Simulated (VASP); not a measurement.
# Ir4Pt (I4/mmm) in VASP: further runs

The runs below take Ir4Pt through single point, with PBE.

Program: VASP 6.6.1. These are calculated values, not measurements. Logs are shortened: lines on timing, memory, paths and dates and some standing lists are left out, and cuts for length are marked.

### 1 The cell of the first run

Symmetry: I4/mmm, No. 139, tetragonal system. The conventional cell has a = 6.388 Å, b = 6.388 Å, c = 3.844 Å, α = 90.00°, β = 90.00°, γ = 90.00°. Within 3.5 Å of Ir (site symmetry m2m) lie 7 Ir at 2.60 to 2.68 Å and 4 Pt at 2.70 to 3.45 Å. Pt (site symmetry 4/mmm) has 16 Ir at 2.70 to 3.45 Å within 3.6 Å.

The cell was generated, and may not be a known phase.

### 2 Single point, PBE

Contents of INCAR:

```
SYSTEM = Ir4Pt
ALGO = Normal ; EDIFF = 1E-6
ENCUT = 500 ; GGA = PE
GGA_COMPAT = .False. ; ISIF = 2
ISMEAR = 0 ; LASPH = .True.
LCHARG = .False. ; LREAL = .False.
LWAVE = .False. ; NBANDS = 31
NELM = 120 ; PREC = Accurate
SIGMA = 0.1
```

Contents of KPOINTS:

```
k-points
0
Gamma
  6 6 6
  0 0 0
```

Contents of POSCAR:

```
Ir4Pt
1.0
   -3.1939361458      3.1939361458      1.9221889686
    3.1939361458     -3.1939361458      1.9221889686
    3.1939361458      3.1939361458     -1.9221889686
Ir Pt
4 1
Direct
    0.0000000000      0.2961661818      0.2961661818
    0.0000000000      0.7038338182      0.7038338182
    0.2961661818      0.0000000000      0.2961661818
    0.7038338182      0.0000000000      0.7038338182
    0.5000000000      0.5000000000      0.0000000000
```

Potentials or basis: VASP PAW PBE potentials, release 64 (Ir, Pt).

On the command line:

```
> cat potpaw_PBE.64/Ir/POTCAR potpaw_PBE.64/Pt/POTCAR > POTCAR
> mpirun -np 1 vasp_std > vasp.out
```

OUTCAR:

```text
SYSTEM = Ir4Pt
   EDIFF = 1E-6
   ENCUT = 500
   GGA = PE
   ISIF = 2
   ISMEAR = 0
   LASPH = .True.
   LREAL = .False.
   NELM = 120
   PREC = Accurate

 ion  position               nearest neighbor table
   1  0.000  0.296  0.296-   2 2.60   3 2.66   4 2.66   4 2.66   3 2.66   4 2.68   3 2.68   5 2.70
                             5 2.70   5 3.45   5 3.45
   2  0.000  0.704  0.704-   1 2.60   4 2.66   3 2.66   4 2.66   3 2.66   3 2.68   4 2.68   5 2.70
                             5 2.70   5 3.45   5 3.45
   3  0.296  0.000  0.296-   4 2.60   1 2.66   2 2.66   2 2.66   1 2.66   2 2.68   1 2.68   5 2.70
                             5 2.70   5 3.45   5 3.45
   4  0.704  0.000  0.704-   3 2.60   1 2.66   2 2.66   2 2.66   1 2.66   2 2.68   1 2.68   5 2.70
                             5 2.70   5 3.45   5 3.45
   5  0.500  0.500  0.000-   2 2.70   4 2.70   3 2.70   1 2.70   3 2.70   1 2.70   2 2.70   4 2.70
                             1 3.45   4 3.45   3 3.45   2 3.45   2 3.45   1 3.45   3 3.45   4 3.45

  LATTYP: Found a body centered tetragonal cell.
 ALAT       =     6.3878722916
 C/A-ratio  =     0.6018244827

  Lattice vectors:

 A1 = (  -3.1939361458,   3.1939361458,   1.9221889686)
 A2 = (   3.1939361458,  -3.1939361458,   1.9221889686)
 A3 = (   3.1939361458,   3.1939361458,  -1.9221889686)

Analysis of symmetry for initial positions (statically):
=====================================================================
 Subroutine PRICEL returns:
 Original cell was already a primitive cell.

 Routine SETGRP: Setting up the symmetry group for a
 body centered tetragonal supercell.

 Subroutine GETGRP returns: Found 16 space group operations
 (whereof 16 operations were pure point group operations)
 out of a pool of 16 trial point group operations.

The static configuration has the point symmetry D_4h.

Analysis of symmetry for dynamics (positions and initial velocities):
=====================================================================
 Subroutine PRICEL returns:
 Original cell was already a primitive cell.

 Routine SETGRP: Setting up the symmetry group for a
 body centered tetragonal supercell.

 Subroutine GETGRP returns: Found 16 space group operations
 (whereof 16 operations were pure point group operations)
 out of a pool of 16 trial point group operations.

The dynamic configuration has the point symmetry D_4h.

 Subroutine INISYM returns: Found 16 space group operations
 (whereof 16 operations are pure point group operations),
 and found     1 'primitive' translations

----------------------------------------------------------------------------------------

                                     Primitive cell

  volume of cell :      78.4348

  direct lattice vectors                    reciprocal lattice vectors
    -3.193936146  3.193936146  1.922188969     0.000000000  0.156546649  0.260120107
     3.193936146 -3.193936146  1.922188969     0.156546649  0.000000000  0.260120107
     3.193936146  3.193936146 -1.922188969     0.156546649  0.156546649  0.000000000

  length of vectors
     4.908896682  4.908896682  4.908896682     0.303594011  0.303594011  0.221390394

  position of ions in fractional coordinates (direct lattice)
     0.000000000  0.296166182  0.296166182
     0.000000000  0.703833818  0.703833818
     0.296166182  0.000000000  0.296166182
     0.703833818  0.000000000  0.703833818
     0.500000000  0.500000000  0.000000000

  ion indices of the primitive-cell ions
   primitive index   ion index
                 1           1
                 2           2
                 3           3
                 4           4
                 5           5

----------------------------------------------------------------------------------------

 KPOINTS: k-points

Automatic generation of k-mesh.
 Grid dimensions read from file:
 generate k-points for:    6    6    6

 Generating k-lattice:

  Cartesian coordinates                     Fractional coordinates (reciprocal lattice)
     0.000000000  0.026091108  0.043353351     0.166666667  0.000000000 -0.000000000
     0.026091108  0.000000000  0.043353351     0.000000000  0.166666667 -0.000000000
     0.026091108  0.026091108  0.000000000     0.000000000  0.000000000  0.166666667

  Length of vectors
     0.050599002  0.050599002  0.036898399

  Shift w.r.t. Gamma in fractional coordinates (k-lattice)
     0.000000000  0.000000000  0.000000000

 Subroutine IBZKPT returns following result:
 ===========================================

 Found     30 irreducible k-points:

 Following reciprocal coordinates:
            Coordinates               Weight
  0.000000  0.000000  0.000000      1.000000
  0.166667  0.000000 -0.000000      8.000000
  0.333333  0.000000 -0.000000      8.000000
  0.500000  0.000000 -0.000000      4.000000
  0.166667  0.166667 -0.000000      8.000000
  0.333333  0.166667 -0.000000     16.000000
[... 16 lines left out ...]
 -0.333333 -0.333333  0.166667      8.000000
 -0.166667 -0.333333  0.166667      8.000000
 [... further k-points ...]
   k-points           NKPTS =     30   k-points in BZ     NKDIM =     30   number of bands    NBANDS=     31
   number of dos      NEDOS =    301   number of ions     NIONS =      5
   total plane-waves  NPLWV =  46656
   dimension x,y,z NGX =    36 NGY =   36 NGZ =   36
   dimension x,y,z NGXF=    72 NGYF=   72 NGZF=   72
   ions per type =               4   1
   NGX,Y,Z   is equivalent  to a cutoff of  12.19, 12.19, 12.19 a.u.
   NGXF,Y,Z  is equivalent  to a cutoff of  24.38, 24.38, 24.38 a.u.
 SYSTEM =  Ir4Pt
   PREC   = accura    normal or accurate (medium, high low for compatibility)
   ISTART =      0    job   : 0-new  1-cont  2-samecut
   ICHARG =      2    charge: 1-file 2-atom 10-const
   ISPIN  =      1    spin polarized calculation?
   LNONCOLLINEAR =      F non collinear calculations
   LSORBIT =      F    spin-orbit coupling
   LASPH  =      T    aspherical Exc in radial PAW
   ENCUT  =  500.0 eV  36.75 Ry    6.06 a.u.   8.95  8.95  8.95*2*pi/ulx,y,z
   NELM   =    120;   NELMIN=  2; NELMDL= -5     # of ELM steps
   EDIFF  = 0.1E-05   stopping-criterion for ELM
   LREAL  =      F    real-space projection
   EDIFFG = 0.1E-04   stopping-criterion for IOM
   NSW    =      0    number of steps for IOM
   IBRION =     -1    ionic relax: 0-MD 1-quasi-New 2-CG
   NFREE  =      0    steps in history (QN), initial steepest desc. (CG)
   ISIF   =      2    stress and relaxation
   ISYM   =      2    0-nonsym 1-usesym 2-fastsym
   POTIM  = 0.5000    time-step for ionic-motion
   TEBEG  =    0.0;   TEEND  =   0.0 temperature during run
   PSTRESS=    0.0 pullay stress
   NELECT =      46.0000    total number of electrons
   NUPDOWN=      -1.0000    fix difference up-down
   EMIN   =  10.00;   EMAX   =-10.00  energy-range for DOS
   EFERMI =   0.00;   METHOD = LEGACY
   ISMEAR =     0;   SIGMA  =   0.10  broadening in eV -4-tet -1-fermi 0-gaus
   EFERMI_NEDOS =   21; number of points for ismear=-14 and -15
   IALGO  =     38    algorithm
   IMIX   =      4    mixing-type and parameters
     AMIX     =   0.40;   BMIX     =  1.00
     AMIX_MAG =   1.60;   BMIX_MAG =  1.00
  volume/ion in A,a.u.               =      15.69       105.86
  Fermi-wavevector in a.u.,A,eV,Ry     =   1.370328  2.589545 25.549012  1.877799
  Thomas-Fermi vector in A             =   2.496124
   LORBIT       =      0    0 simple, 1 ext, 2 COOP (PROOUT), +10 PAW based schemes
   GGA     = PE    functional components
   LHFCALC =     F    Hartree Fock is set to
   AEXX    =    0.0000 exact exchange contribution
   IVDW    =     0    specifies the selected vdW correction
   LEPSILON=     F    determine dielectric tensor
   LRPA    =     F    only Hartree local field effects (RPA)
 non-spin polarized calculation
 Gauss-broadening in eV      SIGMA  =   0.10
  energy-cutoff  :      500.00
  volume of cell :       78.43
 maximum number of plane-waves:      2007
   NGX = 17   NGY = 17   NGZ = 17

 number of electron      46.0000002 magnetization

 Free energy of the ion-electron system (eV)
  ---------------------------------------------------
  ext. energy  EPLUGINS =         0.00000000
  ---------------------------------------------------
  free energy    TOTEN  =       -40.23764505 eV

  energy without entropy =      -40.21999337  energy(sigma->0) =      -40.22881921

 E-fermi :   9.0538     XC(G=0): -13.2768

 val. band max:        9.0516305736   @ k =  -0.1667   0.1667   0.1667
 cond. band min:       9.0895975877   @ k =  -0.3333   0.5000   0.3333
 fundamental gap:      0.0379670141
 Fermi energy:         9.0537922237

 k-point     1 :       0.0000    0.0000    0.0000
  band No.  band energies     occupation
      1      -1.0691      2.00000
      2       2.2039      2.00000
      3       2.9770      2.00000
      4       2.9770      2.00000
      5       3.4179      2.00000
      6       3.4935      2.00000
[... 23 lines left out ...]
     30      13.6040      0.00000
     31      17.8692      0.00000

 k-point     2 :       0.1667    0.0000   -0.0000
  band No.  band energies     occupation
      1      -0.5485      2.00000
      2       2.4850      2.00000
      3       2.7756      2.00000
      4       2.9269      2.00000
      5       3.2641      2.00000
      6       3.7670      2.00000
[... 23 lines left out ...]
     30      14.9981      0.00000
     31      15.6150      0.00000

 k-point     3 :       0.3333    0.0000   -0.0000
  band No.  band energies     occupation
      1       0.7709      2.00000
      2       2.4697      2.00000
      3       2.9667      2.00000
      4       3.0165      2.00000
      5       3.2472      2.00000
      6       3.9045      2.00000
[... 703 lines left out ...]
     30      12.3541      0.00000
     31      15.7595      0.00000

 k-point    24 :      -0.1667   -0.3333    0.1667
  band No.  band energies     occupation
      1       1.3937      2.00000
      2       2.4661      2.00000
      3       2.8051      2.00000
      4       3.0755      2.00000
      5       3.3736      2.00000
      6       4.0719      2.00000
[... 23 lines left out ...]
     30      13.0357      0.00000
     31      15.1907      0.00000

 [... further k-points ...]

------------------------ aborting loop because EDIFF is reached ----------------------------------------

  FORCE on cell =-STRESS in cart. coord.  units (eV):
  Direction    XX          YY          ZZ          XY          YZ          ZX
  --------------------------------------------------------------------------------------
  -------------------------------------------------------------------------------------
  Total       -0.0345598     -0.0345598     -0.0697660      0.0000000     -0.0000000      0.0000000
  in kB       -0.7059490     -0.7059490     -1.4251026      0.0000000     -0.0000000      0.0000000
  external PRESSURE =      -0.9456668 kB  Pullay stress =       0.0000000 kB

 VOLUME and BASIS-vectors are now :
 -----------------------------------------------------------------------------
  energy-cutoff  :      500.00
  volume of cell :       78.43
      direct lattice vectors                 reciprocal lattice vectors
    -3.193936146  3.193936146  1.922188969     0.000000000  0.156546649  0.260120107
     3.193936146 -3.193936146  1.922188969     0.156546649  0.000000000  0.260120107
     3.193936146  3.193936146 -1.922188969     0.156546649  0.156546649  0.000000000

 POSITION                                       TOTAL-FORCE (eV/Angst)
 -----------------------------------------------------------------------------------
      1.89187      0.00000      0.00000        -0.040637      0.000000     -0.000000
      4.49600      0.00000      0.00000         0.040637     -0.000000      0.000000
      0.00000      1.89187      0.00000         0.000000     -0.040637     -0.000000
      0.00000      4.49600      0.00000        -0.000000      0.040637      0.000000
      0.00000      0.00000      1.92219         0.000000      0.000000      0.000000
 -----------------------------------------------------------------------------------
    total drift:                               -0.000000     -0.000000      0.000000

  FREE ENERGIE OF THE ION-ELECTRON SYSTEM (eV)
  ---------------------------------------------------
  free  energy   TOTEN  =       -40.2376450512 eV

  energy  without entropy=      -40.2199933716  energy(sigma->0) =      -40.22881921
```

Run time: 1.7 min. Hardware: 1 thread of Intel Xeon 8481C, shared host; peak memory 0.24 GiB.

Results:

```yaml
Free_energy: -40.2376 eV
Pressure: -0.1 GPa
Largest_force: 0.041 eV/Å
Band_gap_on_the_k_mesh: zero (bands 23 and 24 overlap by 0.94 eV)
```

Forces on the atoms (eV/Å):
```
Ir  -0.041  0.000  0.000
Ir   0.041  0.000  0.000
Ir   0.000 -0.041  0.000
Ir   0.000  0.041  0.000
Pt   0.000  0.000  0.000
```

Levels at points of the mesh, in eV from the Fermi level:
| k point | band 19 | band 20 | band 21 | band 22 | band 23 | band 24 | band 25 | band 26 | band 27 | band 28 |
| --- | --- | --- | --- | --- | --- | --- | --- | --- | --- | --- |
| (0.00, 0.00, 0.00) | -1.37 | -1.11 | -1.11 | -0.04 | 0.06 | 0.33 | 0.99 | 0.99 | 1.10 | 3.12 |
| (0.50, 0.00, 0.00) | -1.48 | -1.41 | -1.30 | -1.17 | -0.86 | 0.04 | 0.17 | 0.69 | 1.14 | 1.38 |
| (0.50, 0.50, 0.00) | -1.76 | -1.74 | -0.23 | -0.18 | 0.05 | 0.22 | 0.91 | 1.29 | 1.50 | 3.92 |
| (0.50, 0.50, 0.50) | -1.14 | -1.04 | -1.01 | -0.15 | 0.09 | 0.93 | 1.21 | 1.21 | 1.28 | 1.28 |

Caveat: spin-orbit coupling is left out, which moves the levels of the heavy elements.

### 3 Single point, PBE

Contents of INCAR:

```
PREC = Accurate
ENCUT = 500
EDIFF = 1E-6
ISMEAR = 0
SIGMA = 0.2
LREAL = F
LASPH = T
NELM = 120
ALGO = Normal
ISIF = 2
LWAVE = F
LCHARG = T
GGA = PE
LELF = T
LVHAR = T
NBANDS = 31
GGA_COMPAT = F
```

Contents of KPOINTS:

```
Automatic mesh
0
Gamma
  4 4 4
```

POSCAR is that of step 2.

Potentials or basis: VASP PAW PBE potentials, release 64 (Ir, Pt).

On the command line:

```
> cat potpaw_PBE.64/Ir/POTCAR potpaw_PBE.64/Pt/POTCAR > POTCAR
> mpirun -np 1 vasp_std > vasp.out
```

Run time: 59 s. Hardware: 1 thread of Intel Xeon 8481C, shared host; peak memory 0.21 GiB.

The run converged. Its results:

```yaml
Free_energy: -40.2723 eV
Pressure: 0.1 GPa
Largest_force: 0.051 eV/Å
Band_gap_on_the_k_mesh: zero (bands 23 and 24 overlap by 0.75 eV)
```

Forces in eV/Å, atoms in the order of the input:
```
Ir  -0.051  0.000  0.000
Ir   0.051  0.000  0.000
Ir   0.000 -0.051  0.000
Ir   0.000  0.051  0.000
Pt   0.000  0.000  0.000
```

Stress tensor (GPa, compression positive):
```
-0.02  0.00  0.00
 0.00 -0.02  0.00
 0.00  0.00  0.25
```

Levels at points of the mesh, in eV from the Fermi level:
```tsv
k point	band 21	band 22	band 23	band 24	band 25	band 26
(0.00, 0.00, 0.00)	-1.12	-0.06	0.05	0.34	1.00	1.00
(0.50, 0.00, 0.00)	-1.30	-1.17	-0.88	0.03	0.17	0.67
(0.50, 0.50, 0.00)	-0.22	-0.20	0.03	0.21	0.90	1.28
(0.50, 0.50, 0.50)	-1.02	-0.17	0.09	0.91	1.20	1.20
```

Caveat: the k points lie up to 0.48 Å⁻¹ apart, too coarse for converged energies and pressures of a metal; spin-orbit coupling is left out, which moves the levels of the heavy elements.

The gap in the log of VASP goes by the Fermi energy; the results here count the filled bands.